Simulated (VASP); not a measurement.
Set up this calculation in VASP 6.6.1, as the native input.

```yaml
Task: relaxation of cell and atoms
Functional: PBE
Potentials_or_basis: VASP PAW PBE potentials, release 64 (Cs_sv, B)
Cutoff: 500 eV
k_mesh: 18 × 18 × 10
Occupations: gaussian, width 0.1 eV
Spin: no spin polarisation
Dipole_correction: no
Further_INCAR_settings: ALGO = Normal; EDIFF = 1e-07; IBRION = 2; EDIFFG = -0.01; NSW = 100; ISIF = 3
```

The structure of CsB lies in POSCAR:

```
CsB
1.0
    3.8453997600      0.0000000000      0.0000000000
   -1.9226998800      3.3302138800      0.0000000000
    0.0000000000      0.0000000000      6.0406257900
Cs B
1 1
Direct
    0.6666666700      0.3333333300      0.5000000000
    0.3333333300      0.6666666700      0.0000000000
```

The cell was generated, and may not be a known phase.

One way to write it, as run:

INCAR

```
  PREC = Accurate
  ENCUT = 500
  EDIFF = 1E-7
  ISMEAR = 0
  SIGMA = 0.1
  LREAL = False
  LASPH = True
  NELM = 120
  ALGO = Normal
  ISIF = 3
  LWAVE = False
  LCHARG = False
  GGA = PE
  IBRION = 2
  NSW = 100
  EDIFFG = -0.01
  GGA_COMPAT = False
  NELMIN = 4
```

KPOINTS

```
Automatic mesh
0
Gamma
  18 18 10
```

Potentials or basis: VASP PAW PBE potentials, release 64 (Cs_sv, B).

Run with:

```bash
$ cat potpaw_PBE.64/Cs_sv/POTCAR potpaw_PBE.64/B/POTCAR > POTCAR
$ mpirun -np 1 vasp_std > vasp.out
```

It gave:

The relaxed volume is 38.10 Å³/atom. The relaxed cell is a = 4.524 Å, b = 4.524 Å, c = 4.298 Å, α = 90.00°, β = 90.00°, γ = 120.00°. The space group after relaxing (to 0.1 Å) is P-6m2 (No. 187). The energy gained by relaxing is 188.6 meV/atom and the ionic steps are 17. The pressure after relaxing is 0.0 GPa and the band gap on the k mesh is zero (bands 6 and 7 overlap by 0.86 eV).

Caveat: a cell axis changed by over 15 % at a fixed basis, so the end point is rough; spin-orbit coupling is left out, which moves the levels of the heavy elements.

Wall time 33 min on 1 thread of Intel Xeon 8259CL (shared host), peak memory 0.35 GiB.
